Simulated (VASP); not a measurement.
# GeCCl2 in VASP: relaxation of the atoms with PBE+D3(BJ)

Aim: the relaxation of the atoms of GeCCl2 with PBE+D3(BJ).

Everything below comes from runs of VASP 6.6.1. Logs are shortened: lines on timing, memory, paths and dates and some standing lists are left out, and cuts for length are marked.

## (1) The cell of the first run

The cell holds a slab with vacuum, 4 atoms: a = 3.446 Å, b = 3.446 Å, c = 33.107 Å, α = 90.00°, β = 90.00°, γ = 120.00°.

## (2) Relaxation of the atoms, PBE+D3(BJ) (biaxial strain +0.020)

The input, INCAR:

```
SYSTEM = GeCCl2
  PREC = Accurate
  ENCUT = 520
  EDIFF = 1E-7
  ISMEAR = 0
  SIGMA = 0.02
  LREAL = .FALSE.
  LASPH = .TRUE.
  NELM = 120
  ALGO = Normal
  ISIF = 2
  LWAVE = .FALSE.
  LCHARG = .FALSE.
  LDIPOL = .TRUE.
  IDIPOL = 3
  DIPOL = 0.5 0.5 0.480
  GGA = PE
  IVDW = 12
  IBRION = 2
  NSW = 60
  EDIFFG = -0.01
  GGA_COMPAT = .FALSE.
  NELMIN = 4
  NELMDL = -8
```

The input, KPOINTS:

```
Automatic mesh
0
G
  9 9 1
  0 0 0
```

The input, POSCAR:

```
GeCCl2
1.0
    3.4463679733      0.0000000000      0.0000000000
   -1.7231839866      2.9846422157      0.0000000000
    0.0000000000      0.0000000000     33.1066666624
C Ge Cl
1 1 2
Direct
    0.3333333333      0.6666666667      0.4916455050
    0.6666666667      0.3333333333      0.4733024775
    0.3333333333      0.6666666667      0.5462870752
    0.6666666667      0.3333333333      0.4086199567
```

Potentials or basis: VASP PAW PBE potentials, release 64 (C, Ge_d, Cl).

Started as:

```sh
$ cat potpaw_PBE.64/C/POTCAR potpaw_PBE.64/Ge_d/POTCAR potpaw_PBE.64/Cl/POTCAR > POTCAR
$ mpirun -np 1 vasp_std > vasp.out
```

OUTCAR:

```text
SYSTEM = GeCCl2
   PREC = Accurate
   ENCUT = 520
   EDIFF = 1E-7
   ISMEAR = 0
   LREAL = .FALSE.
   LASPH = .TRUE.
   NELM = 120
   ISIF = 2
   GGA = PE
   IVDW = 12
   IBRION = 2
   NSW = 60
   EDIFFG = -0.01
   NELMIN = 4
   NELMDL = -8
 IVDW          = 12

 ion  position               nearest neighbor table
   1  0.333  0.667  0.492-   3 1.81   2 2.08   2 2.08   2 2.08
   2  0.667  0.333  0.473-   1 2.08   1 2.08   1 2.08   4 2.14
   3  0.333  0.667  0.546-   1 1.81
   4  0.667  0.333  0.409-   2 2.14

  LATTYP: Found a hexagonal cell.
 ALAT       =     3.4463679733
 C/A-ratio  =     9.6062483516

  Lattice vectors:

 A1 = (   3.4463679733,   0.0000000000,   0.0000000000)
 A2 = (  -1.7231839866,   2.9846422157,   0.0000000000)
 A3 = (   0.0000000000,   0.0000000000,  33.1066666624)

Analysis of symmetry for initial positions (statically):
=====================================================================
 Subroutine PRICEL returns:
 Original cell was already a primitive cell.

 Routine SETGRP: Setting up the symmetry group for a
 hexagonal supercell.

 Subroutine GETGRP returns: Found  6 space group operations
 (whereof  6 operations were pure point group operations)
 out of a pool of 24 trial point group operations.

The static configuration has the point symmetry C_3v.

Analysis of symmetry for dynamics (positions and initial velocities):
=====================================================================
 Subroutine PRICEL returns:
 Original cell was already a primitive cell.

 Routine SETGRP: Setting up the symmetry group for a
 hexagonal supercell.

 Subroutine GETGRP returns: Found  6 space group operations
 (whereof  6 operations were pure point group operations)
 out of a pool of 24 trial point group operations.

The dynamic configuration has the point symmetry C_3v.

 Subroutine INISYM returns: Found  6 space group operations
 (whereof  6 operations are pure point group operations),
 and found     1 'primitive' translations

----------------------------------------------------------------------------------------

                                     Primitive cell

  volume of cell :     340.5410

  direct lattice vectors                    reciprocal lattice vectors
     3.446367973  0.000000000  0.000000000     0.290160542  0.167524267  0.000000000
    -1.723183987  2.984642216  0.000000000     0.000000000  0.335048534  0.000000000
     0.000000000  0.000000000 33.106666662     0.000000000  0.000000000  0.030205397

  length of vectors
     3.446367973  3.446367973 33.106666662     0.335048534  0.335048534  0.030205397
[... 74 lines left out ...]
   EDIFFG = -.1E-01   stopping-criterion for IOM
   NSW    =     60    number of steps for IOM
   IBRION =      2    ionic relax: 0-MD 1-quasi-New 2-CG
   NFREE  =      1    steps in history (QN), initial steepest desc. (CG)
   ISIF   =      2    stress and relaxation
   ISYM   =      2    0-nonsym 1-usesym 2-fastsym
   POTIM  = 0.5000    time-step for ionic-motion
   TEBEG  =    0.0;   TEEND  =   0.0 temperature during run
   PSTRESS=    0.0 pullay stress
   NELECT =      32.0000    total number of electrons
   NUPDOWN=      -1.0000    fix difference up-down
   EMIN   =  10.00;   EMAX   =-10.00  energy-range for DOS
   EFERMI =   0.00;   METHOD = LEGACY
   ISMEAR =     0;   SIGMA  =   0.02  broadening in eV -4-tet -1-fermi 0-gaus
   EFERMI_NEDOS =   21; number of points for ismear=-14 and -15
   IALGO  =     38    algorithm
   IMIX   =      4    mixing-type and parameters
     AMIX     =   0.40;   BMIX     =  1.00
     AMIX_MAG =   1.60;   BMIX_MAG =  1.00
  volume/ion in A,a.u.               =      85.14       574.52
  Fermi-wavevector in a.u.,A,eV,Ry     =   0.744278  1.406481  7.536939  0.553949
  Thomas-Fermi vector in A             =   1.839592
   LORBIT       =      0    0 simple, 1 ext, 2 COOP (PROOUT), +10 PAW based schemes
   GGA     = PE    functional components
   LHFCALC =     F    Hartree Fock is set to
   AEXX    =    0.0000 exact exchange contribution
   IVDW    =    12    specifies the selected vdW correction
   LEPSILON=     F    determine dielectric tensor
   LRPA    =     F    only Hartree local field effects (RPA)
 conjugate gradient relaxation of ions
 non-spin polarized calculation
 Gauss-broadening in eV      SIGMA  =   0.02
  energy-cutoff  :      520.00
  volume of cell :      340.54
 maximum number of plane-waves:      9237
 NGX is ok and might be reduce to    28
   NGX = 13   NGY = 13   NGZ =123

--------------------------------------- Ionic step        1  -------------------------------------------

 number of electron      32.0000002 magnetization

 Free energy of the ion-electron system (eV)
  ---------------------------------------------------
  ext. energy  EPLUGINS =         0.00000000
  ---------------------------------------------------
  free energy    TOTEN  =       -17.49353182 eV

  energy without entropy =      -17.49353182  energy(sigma->0) =      -17.49353182

------------------------ aborting loop because EDIFF is reached ----------------------------------------

 Edisp (eV)   -0.66766

 E8    (eV) :    -0.2625
[... 243 lines left out ...]
--------------------------------------- Ionic step        7  -------------------------------------------

 number of electron      32.0000002 magnetization

 dipolmoment           0.000000      0.000000     -0.042615 electrons x Angstroem

 Free energy of the ion-electron system (eV)
  ---------------------------------------------------
  ext. energy  EPLUGINS =         0.00000000
  ---------------------------------------------------
  free energy    TOTEN  =       -17.49326223 eV

  energy without entropy =      -17.49326223  energy(sigma->0) =      -17.49326223

 E-fermi :  -3.6917     XC(G=0):  -2.3804

 val. band max:       -3.8441158444   @ k =   0.0000   0.0000   0.0000
 cond. band min:      -2.4888530816   @ k =   0.0000   0.0000   0.0000
 fundamental gap:      1.3552627627
 Fermi energy:        -3.6917388875

 k-point     1 :       0.0000    0.0000    0.0000
  band No.  band energies     occupation
      1     -28.6600      2.00000
      2     -28.5613      2.00000
      3     -28.5613      2.00000
      4     -28.5208      2.00000
      5     -28.5208      2.00000
      6     -20.7515      2.00000
[... 265 lines left out ...]
     19       1.7598      0.00000
     20       2.4087      0.00000

------------------------ aborting loop because EDIFF is reached ----------------------------------------

 vacuum level on the upper side and lower side of the slab       (xc-potential included)        -0.412         0.326

 Edisp (eV)   -0.66842

 E8    (eV) :    -0.2628

  FORCE on cell =-STRESS in cart. coord.  units (eV):
  Direction    XX          YY          ZZ          XY          YZ          ZX
  --------------------------------------------------------------------------------------
  -------------------------------------------------------------------------------------
  Total      -1.55606    -1.55606    -0.04199    -0.00000    -0.00000     0.00000
  in kB      -7.32093    -7.32093    -0.19753    -0.00000    -0.00000     0.00000
  external pressure =       -4.95 kB  Pullay stress =        0.00 kB
[... 19 lines left out ...]
  FREE ENERGIE OF THE ION-ELECTRON SYSTEM (eV)
  ---------------------------------------------------
  free  energy   TOTEN  =       -18.1616825080 eV

  energy  without entropy=      -18.1616825080  energy(sigma->0) =      -18.16168251

 reached required accuracy - stopping structural energy minimisation

 vacuum level on the upper side and lower side of the slab         1.605         2.356
```

OSZICAR:

```text
N       E                     dE             d eps       ncg     rms          rms(c)
DAV:   1     0.289033307589E+03    0.28903E+03   -0.13371E+04   560   0.148E+03
DAV:   2     0.286062984374E+02   -0.26043E+03   -0.25125E+03   668   0.289E+02
DAV:   3    -0.160993781410E+02   -0.44706E+02   -0.44084E+02   612   0.141E+02
DAV:   4    -0.183775264121E+02   -0.22781E+01   -0.22419E+01   604   0.405E+01
[... 70 lines left out ...]
       N       E                     dE             d eps       ncg     rms          rms(c)
DAV:   1    -0.174932575987E+02    0.10645E-04   -0.53418E-03   488   0.584E-01    0.432E-02
DAV:   2    -0.174932622552E+02   -0.46564E-05   -0.98774E-05   576   0.884E-02    0.746E-03
DAV:   3    -0.174932622382E+02    0.16933E-07   -0.74613E-06   716   0.239E-02    0.601E-03
DAV:   4    -0.174932622284E+02    0.97989E-08   -0.60056E-07   588   0.597E-03
   7 F= -.18161683E+02 E0= -.18161683E+02  d E =-.930888E-05
```

Wall time 15 min (1 thread of Intel Xeon 8259CL, shared host); peak memory 0.55 GiB.

What came out:

```
Free energy                  : -18.1617 eV
Energy gained by relaxing    : 0.1 meV/atom
Ionic steps                  : 7
Largest force after relaxing : 0.009 eV/Å
Band gap on the k mesh       : 1.36 eV
Dispersion energy per atom   : -0.167 eV
```

Forces on the atoms (eV/Å):
```
C    0.000  0.000  0.009
Ge   0.000  0.000 -0.006
Cl   0.000  0.000 -0.004
Cl   0.000  0.000  0.001
```

Step by step:
| step | energy change (eV) | largest force (eV/Å) | pressure (GPa) |
| --- | --- | --- | --- |
| 1 | 0.0000 | 0.1083 | -0.54 |
| 2 | -0.0003 | 0.0679 | -0.51 |
| 3 | -0.0004 | 0.0559 | -0.52 |
| 4 | -0.0005 | 0.0220 | -0.50 |
| 5 | -0.0005 | 0.0210 | -0.49 |
| 6 | -0.0005 | 0.0208 | -0.49 |
| 7 | -0.0005 | 0.0091 | -0.49 |

Final structure:
```
C Ge Cl
1.0
     3.44637    0.00000    0.00000
    -1.72318    2.98464    0.00000
     0.00000    0.00000   33.10667
C Ge Cl
1 1 2
Direct
  0.33333 0.66667 0.49158
  0.66667 0.33333 0.47342
  0.33333 0.66667 0.54611
  0.66667 0.33333 0.40875
```

Levels at points of the mesh, in eV from the valence-band top:
```tsv
k point	band 14	band 15	band 16	band 17	band 18	band 19
(0.00, 0.00, 0.00)	-1.17	0.00	0.00	1.36	2.83	5.04
```

Caveat: the cell differs from its parent crystal (biaxial strain +0.020).
